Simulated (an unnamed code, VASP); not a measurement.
**Li2ICl in VASP and in the unnamed code**

```
Cl Li I
1.0
     4.01949    0.00000    0.00000
     0.00000    4.01949    0.00000
     0.00000    0.00000    5.57452
Cl Li I
1 2 1
Direct
  0.00000 0.00000 0.00000
  0.00000 0.00000 0.50000
  0.50000 0.50000 0.00000
  0.50000 0.50000 0.50000
```

Alike in both runs: task single point; functional PBE0; k mesh 4 × 4 × 4; no spin polarisation.

|  | VASP | unnamed code |
| --- | --- | --- |
| version | VASP 6.6.1 | unnamed code |
| potentials or method | VASP PAW PBE potentials, release 64 (Cl, Li_sv, I) | plane waves, PAW |
| plane-wave cutoff (eV) | 520 | 420 |
| occupations | gaussian, width 0.01 eV | fixed |
| valence electrons in the cell | 20 | 30 |

```csv
,VASP,unnamed code,unnamed code less VASP
gap on the k mesh at the Fermi level (eV),6.35,6.33,-0.022
```

VASP's potentials hold 20 valence electrons a cell and the unnamed code's 30, so a difference there can come from the potentials and not from the codes. The unnamed code's warnings: stress exchange threshold loose, stress scf threshold loose.

Neither program's run includes spin-orbit coupling. Noted on VASP's run: the cutoff is under 1.25 times that of the potentials, so the pressure is a little rough.

How long it took:

- unnamed code: 68 s of wall time on 2 threads of an Arm Neoverse V1, started by `dft run input.yaml --threads 2 --pin off --max-ram 2211MiB --backend cpu --events-out ev --progress --plain --runs-dir out`.

Each time is that of a single run on a shared host, so it is rough. A run may also have computed things that aren't shown. The unnamed code was a development build. These times show the scale of the cost.
